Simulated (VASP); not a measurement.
# TaTe (Pm-3m) in VASP: notebook

Runs on TaTe. Level: PBE. Tasks: single point.

Everything below comes from runs of VASP 6.6.1. Logs are shortened: lines on timing, memory, paths and dates and some standing lists are left out, and cuts for length are marked.

### Step 1. The cell of the first run

Symmetry: Pm-3m, No. 221, cubic system. Conventional cell: a = 3.617 Å, b = 3.617 Å, c = 3.617 Å, α = 90.00°, β = 90.00°, γ = 90.00°. Within 4.1 Å of Ta (site symmetry m-3m) lie 8 Te at 3.13 Å and 6 Ta at 3.62 Å. Te (site symmetry m-3m) has 8 Ta at 3.13 Å and 6 Te at 3.62 Å within 4.1 Å.

### Step 2. Single point, PBE

File INCAR:

```
ALGO     = Normal         # electronic algorithm
EDIFF    = 1E-6           # SCF threshold, eV
ENCUT    = 500            # plane-wave cutoff, eV
GGA      = PE             # functional
GGA_COMPAT= F            
ISIF     = 2              # what is computed and relaxed
ISMEAR   = 0              # smearing method
LASPH    = T              # aspherical terms in the spheres
LCHARG   = F              # write CHGCAR
LREAL    = F              # projectors in reciprocal space
LWAVE    = F              # write WAVECAR
NBANDS   = 16             # bands
NELM     = 120            # most SCF steps
PREC     = Accurate       # precision mode
SIGMA    = 0.014          # smearing width, eV
```

File KPOINTS:

```
k-points
0
Gamma
  7 7 7
```

File POSCAR:

```
TaTe
1.0
    3.6169455900      0.0000000000      0.0000000000
    0.0000000000      3.6169455900      0.0000000000
    0.0000000000      0.0000000000      3.6169455900
Ta Te
1 1
Direct
    0.0000000000      0.0000000000      0.0000000000
    0.5000000000      0.5000000000      0.5000000000
```

Potentials or basis: VASP PAW PBE potentials, release 64 (Ta_pv, Te).

Launch:

```bash
cat potpaw_PBE.64/Ta_pv/POTCAR potpaw_PBE.64/Te/POTCAR > POTCAR
mpirun -np 1 vasp_std > vasp.out
```

OUTCAR:

```text
EDIFF = 1E-6
   ENCUT = 500
   GGA = PE
   ISIF = 2
   ISMEAR = 0
   LASPH = T
   LREAL = F
   NELM = 120
   PREC = Accurate

 ion  position               nearest neighbor table
   1  0.000  0.000  0.000-   2 3.13   2 3.13   2 3.13   2 3.13   2 3.13   2 3.13   2 3.13   2 3.13

   2  0.500  0.500  0.500-   1 3.13   1 3.13   1 3.13   1 3.13   1 3.13   1 3.13   1 3.13   1 3.13

  LATTYP: Found a simple cubic cell.
 ALAT       =     3.6169455900

  Lattice vectors:

 A1 = (   3.6169455900,   0.0000000000,   0.0000000000)
 A2 = (   0.0000000000,   3.6169455900,   0.0000000000)
 A3 = (   0.0000000000,   0.0000000000,   3.6169455900)

Analysis of symmetry for initial positions (statically):
=====================================================================
 Subroutine PRICEL returns:
 Original cell was already a primitive cell.

 Routine SETGRP: Setting up the symmetry group for a
 simple cubic supercell.

 Subroutine GETGRP returns: Found 48 space group operations
 (whereof 48 operations were pure point group operations)
 out of a pool of 48 trial point group operations.

The static configuration has the point symmetry O_h .

Analysis of symmetry for dynamics (positions and initial velocities):
=====================================================================
 Subroutine PRICEL returns:
 Original cell was already a primitive cell.

 Routine SETGRP: Setting up the symmetry group for a
 simple cubic supercell.

 Subroutine GETGRP returns: Found 48 space group operations
 (whereof 48 operations were pure point group operations)
 out of a pool of 48 trial point group operations.

The dynamic configuration has the point symmetry O_h .

 Subroutine INISYM returns: Found 48 space group operations
 (whereof 48 operations are pure point group operations),
 and found     1 'primitive' translations

----------------------------------------------------------------------------------------

                                     Primitive cell

  volume of cell :      47.3180

  direct lattice vectors                    reciprocal lattice vectors
     3.616945590  0.000000000  0.000000000     0.276476374  0.000000000  0.000000000
     0.000000000  3.616945590  0.000000000     0.000000000  0.276476374  0.000000000
     0.000000000  0.000000000  3.616945590     0.000000000  0.000000000  0.276476374

  length of vectors
[... 74 lines left out ...]
   LASPH  =      T    aspherical Exc in radial PAW
   ENCUT  =  500.0 eV  36.75 Ry    6.06 a.u.   6.59  6.59  6.59*2*pi/ulx,y,z
   NELM   =    120;   NELMIN=  2; NELMDL= -5     # of ELM steps
   EDIFF  = 0.1E-05   stopping-criterion for ELM
   LREAL  =      F    real-space projection
   EDIFFG = 0.1E-04   stopping-criterion for IOM
   NSW    =      0    number of steps for IOM
   IBRION =     -1    ionic relax: 0-MD 1-quasi-New 2-CG
   NFREE  =      0    steps in history (QN), initial steepest desc. (CG)
   ISIF   =      2    stress and relaxation
   ISYM   =      2    0-nonsym 1-usesym 2-fastsym
   POTIM  = 0.5000    time-step for ionic-motion
   TEBEG  =    0.0;   TEEND  =   0.0 temperature during run
   PSTRESS=    0.0 pullay stress
   NELECT =      17.0000    total number of electrons
   NUPDOWN=      -1.0000    fix difference up-down
   EMIN   =  10.00;   EMAX   =-10.00  energy-range for DOS
   EFERMI =   0.00;   METHOD = LEGACY
   ISMEAR =     0;   SIGMA  =   0.01  broadening in eV -4-tet -1-fermi 0-gaus
   EFERMI_NEDOS =   21; number of points for ismear=-14 and -15
   IALGO  =     38    algorithm
   IMIX   =      4    mixing-type and parameters
     AMIX     =   0.40;   BMIX     =  1.00
     AMIX_MAG =   1.60;   BMIX_MAG =  1.00
  volume/ion in A,a.u.               =      23.66       159.66
  Fermi-wavevector in a.u.,A,eV,Ry     =   1.163811  2.199284 18.428496  1.354456
  Thomas-Fermi vector in A             =   2.300356
   LORBIT       =      0    0 simple, 1 ext, 2 COOP (PROOUT), +10 PAW based schemes
   GGA     = PE    functional components
   LHFCALC =     F    Hartree Fock is set to
   AEXX    =    0.0000 exact exchange contribution
   IVDW    =     0    specifies the selected vdW correction
   LEPSILON=     F    determine dielectric tensor
   LRPA    =     F    only Hartree local field effects (RPA)
 non-spin polarized calculation
 Gauss-broadening in eV      SIGMA  =   0.01
  energy-cutoff  :      500.00
  volume of cell :       47.32
 maximum number of plane-waves:      1225
 NGX is ok and might be reduce to    28
   NGX = 13   NGY = 13   NGZ = 13

 number of electron      17.0000002 magnetization

 Free energy of the ion-electron system (eV)
  ---------------------------------------------------
  ext. energy  EPLUGINS =         0.00000000
  ---------------------------------------------------
  free energy    TOTEN  =       -14.10841392 eV

  energy without entropy =      -14.10773573  energy(sigma->0) =      -14.10807483

 E-fermi :   7.8108     XC(G=0): -11.0942

 val. band max:        7.7629021023   @ k =   0.4286   0.4286   0.1429
 cond. band min:       7.8126951765   @ k =   0.4286   0.4286   0.1429
 fundamental gap:      0.0497930742
 Fermi energy:         7.8108400252

 k-point     1 :       0.0000    0.0000    0.0000
  band No.  band energies     occupation
      1     -27.6097      2.00000
      2     -27.6097      2.00000
      3     -27.6097      2.00000
      4      -5.9794      2.00000
      5       5.5482      2.00000
      6       5.5482      2.00000
[... 357 lines left out ...]
      3     -27.6627      2.00000
      4      -3.0188      2.00000
      5       2.1813      2.00000
      6       2.1813      2.00000
[... 8 lines left out ...]
     15      12.2112      0.00000
     16      13.1767      0.00000

------------------------ aborting loop because EDIFF is reached ----------------------------------------

  FORCE on cell =-STRESS in cart. coord.  units (eV):
  Direction    XX          YY          ZZ          XY          YZ          ZX
  --------------------------------------------------------------------------------------
  -------------------------------------------------------------------------------------
  Total       -4.8935537     -4.8935537     -4.8935537      0.0000000      0.0000000      0.0000000
  in kB     -165.6948527   -165.6948527   -165.6948527      0.0000000      0.0000000      0.0000000
  external PRESSURE =    -165.6948527 kB  Pullay stress =       0.0000000 kB

 VOLUME and BASIS-vectors are now :
 -----------------------------------------------------------------------------
  energy-cutoff  :      500.00
  volume of cell :       47.32
      direct lattice vectors                 reciprocal lattice vectors
     3.616945590  0.000000000  0.000000000     0.276476374  0.000000000  0.000000000
     0.000000000  3.616945590  0.000000000     0.000000000  0.276476374  0.000000000
     0.000000000  0.000000000  3.616945590     0.000000000  0.000000000  0.276476374

 POSITION                                       TOTAL-FORCE (eV/Angst)
 -----------------------------------------------------------------------------------
      0.00000      0.00000      0.00000         0.000000      0.000000      0.000000
      1.80847      1.80847      1.80847         0.000000      0.000000      0.000000
 -----------------------------------------------------------------------------------
    total drift:                               -0.000000      0.000000     -0.000000

  FREE ENERGIE OF THE ION-ELECTRON SYSTEM (eV)
  ---------------------------------------------------
  free  energy   TOTEN  =       -14.1084139220 eV

  energy  without entropy=      -14.1077357343  energy(sigma->0) =      -14.10807483
```

stdout:

```text
POSCAR found type information on POSCAR TaTe
 POSCAR found :  2 types and       2 ions
 scaLAPACK will be used
 LDA part: xc-table for (Slater+PW92), standard interpolation
 POSCAR, INCAR and KPOINTS ok, starting setup
 FFT: planning ... GRIDC
 FFT: planning ... GRID_SOFT
 FFT: planning ... GRID
 WAVECAR not read
 entering main loop
```

Wall time 26 s (1 thread of Intel Xeon 8259CL, shared host); peak memory 0.16 GiB.

What came out:

* Free energy: -14.1084 eV
* Pressure: -16.6 GPa
* Band gap on the k mesh: zero (an odd number of electrons rules out a gap without spin polarisation)

Caveat: the cell stands under tension; spin-orbit coupling is left out, which moves the levels of the heavy elements.

### Step 3. Single point, PBE

File INCAR:

```
SYSTEM = TaTe
  ALGO = Normal
  EDIFF = 1E-6
  ENCUT = 500
  GGA = PE
  GGA_COMPAT = .FALSE.
  ISIF = 2
  ISMEAR = 0
  LASPH = .TRUE.
  LCHARG = .FALSE.
  LREAL = .FALSE.
  LWAVE = .FALSE.
  NBANDS = 16
  NELM = 120
  PREC = Accurate
  SIGMA = 0.015
```

File KPOINTS:

```
k-points
0
G
  7 7 7
  0 0 0
```

POSCAR is that of step 2.

Potentials or basis: VASP PAW PBE potentials, release 64 (Ta_pv, Te).

Launch:

```bash
cat potpaw_PBE.64/Ta_pv/POTCAR potpaw_PBE.64/Te/POTCAR > POTCAR
mpirun -np 1 vasp_std > vasp.out
```

Wall time 22 s (1 thread of Intel Xeon 8259CL, shared host); peak memory 0.16 GiB.

Results (log left out):

- Free energy: -14.1085 eV
- Pressure: -16.6 GPa
- Band gap on the k mesh: zero (an odd number of electrons rules out a gap without spin polarisation)

Levels at points of the mesh, in eV from the Fermi level:
```csv
k point,band 5,band 6,band 7,band 8,band 9,band 10,band 11,band 12
"(0.00, 0.00, 0.00)",-2.26,-2.26,-1.60,-1.60,-1.60,0.43,1.01,1.01
```

Caveat: the cell stands under tension; spin-orbit coupling is left out, which moves the levels of the heavy elements.

### Step 4. Single point, PBE

File INCAR:

```
SYSTEM = TaTe
PREC = Accurate
ENCUT = 500
EDIFF = 1E-6
ISMEAR = 0
SIGMA = 0.016
LREAL = .FALSE.
LASPH = .TRUE.
NELM = 120
ALGO = Normal
ISIF = 2
LWAVE = .FALSE.
LCHARG = .FALSE.
GGA = PE
NBANDS = 16
GGA_COMPAT = .FALSE.
```

File KPOINTS:

```
Automatic mesh
0
G
  7 7 7
  0 0 0
```

POSCAR is that of step 3.

Launch:

```bash
cat potpaw_PBE.64/Ta_pv/POTCAR potpaw_PBE.64/Te/POTCAR > POTCAR
mpirun -np 1 vasp_std > vasp.out
```

Wall time 23 s (1 thread of Intel Xeon 8259CL, shared host); peak memory 0.16 GiB.

The run converged. Its results:

```yaml
Free_energy: -14.1085 eV
Pressure: -16.6 GPa
Band_gap_on_the_k_mesh: zero (an odd number of electrons rules out a gap without spin polarisation)
```

Levels at points of the mesh, in eV from the Fermi level:
```csv
k point,band 4,band 5,band 6,band 7,band 8,band 9,band 10,band 11,band 12,band 13
"(0.00, 0.00, 0.00)",-13.79,-2.26,-2.26,-1.60,-1.60,-1.60,0.43,1.01,1.01,1.01
```

Caveat: the cell stands under tension; spin-orbit coupling is left out, which moves the levels of the heavy elements.

### Step 5. Single point, PBE

Edit INCAR of step 4 so:

```diff
@@ -5,3 +5,3 @@
 ISMEAR = 0
-SIGMA = 0.016
+SIGMA = 0.017
 LREAL = .FALSE.
```

File KPOINTS:

```
regular mesh
0
G
  7 7 7
  0 0 0
```

POSCAR is that of step 4.

Launch:

```bash
cat potpaw_PBE.64/Ta_pv/POTCAR potpaw_PBE.64/Te/POTCAR > POTCAR
mpirun -np 1 vasp_std > vasp.out
```

Wall time 23 s (1 thread of Intel Xeon 8259CL, shared host); peak memory 0.16 GiB.

It converged, with:

```
Free energy            : -14.1086 eV
Pressure               : -16.6 GPa
Band gap on the k mesh : zero (an odd number of electrons rules out a gap without spin polarisation)
```

Levels at points of the mesh, in eV from the Fermi level:
| k point | band 4 | band 5 | band 6 | band 7 | band 8 | band 9 | band 10 | band 11 | band 12 | band 13 |
| --- | --- | --- | --- | --- | --- | --- | --- | --- | --- | --- |
| (0.00, 0.00, 0.00) | -13.79 | -2.26 | -2.26 | -1.60 | -1.60 | -1.60 | 0.43 | 1.01 | 1.01 | 1.01 |

Caveat: the cell stands under tension; spin-orbit coupling is left out, which moves the levels of the heavy elements.

### Step 6. The runs side by side

```csv
smearing,gap on the mesh (eV),pressure (GPa)
gaussian 0.014 eV,none,-16.6
gaussian 0.015 eV,none,-16.6
gaussian 0.016 eV,none,-16.6
gaussian 0.017 eV,none,-16.6
```

Alike in all rows: task single point; level PBE; potentials or basis VASP PAW PBE potentials, release 64 (Ta_pv, Te); no spin polarisation; cell as given; k mesh 7 × 7 × 7; cutoff (eV) 500.

Caveats: the cell stands under tension; spin-orbit coupling is left out, which moves the levels of the heavy elements.

Absolute energies hang on the potentials; compare differences alone.
